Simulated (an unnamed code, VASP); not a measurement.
# One calculation of Co, two programs

```
Co
1.0
     0.00000    2.31372    2.31372
     2.31372    0.00000    2.31372
     2.31372    2.31372    0.00000
Co
2
Direct
  0.50000 0.50000 0.50000
  0.75000 0.75000 0.75000
```

Alike in both runs: task relaxation of cell and atoms; functional PBE; k mesh 6 × 6 × 6; occupations gaussian, width 0.1 eV; no spin polarisation.

```csv
,VASP,unnamed code
version,VASP 6.6.1,unnamed code
potentials or method,"VASP PAW PBE potentials, release 64 (Co_sv), cutoff 690 eV","scalar-relativistic, plane waves, PAW"
valence electrons in the cell,34,34
```

The unnamed code gave:

| Property | Result |
| --- | --- |
| gap on the k mesh at the Fermi level, each at its own relaxed structure (eV) | none |
| relaxed volume (Å³/atom) | 14.83 |
| relaxed length of the cell vector where the two differ most in proportion (Å) | 3.475 |

What did VASP give for the same quantities?

gap on the k mesh at the Fermi level, each at its own relaxed structure (eV): none; relaxed volume (Å³/atom): 14.65; relaxed length of the cell vector where the two differ most in proportion (Å): 3.460.

A gap of «none» marks a metal or a gap that the smearing closes.

The k mesh is coarse, so the values compare programs but aren't converged. Noted on VASP's run: the volume moved by over 15 %.
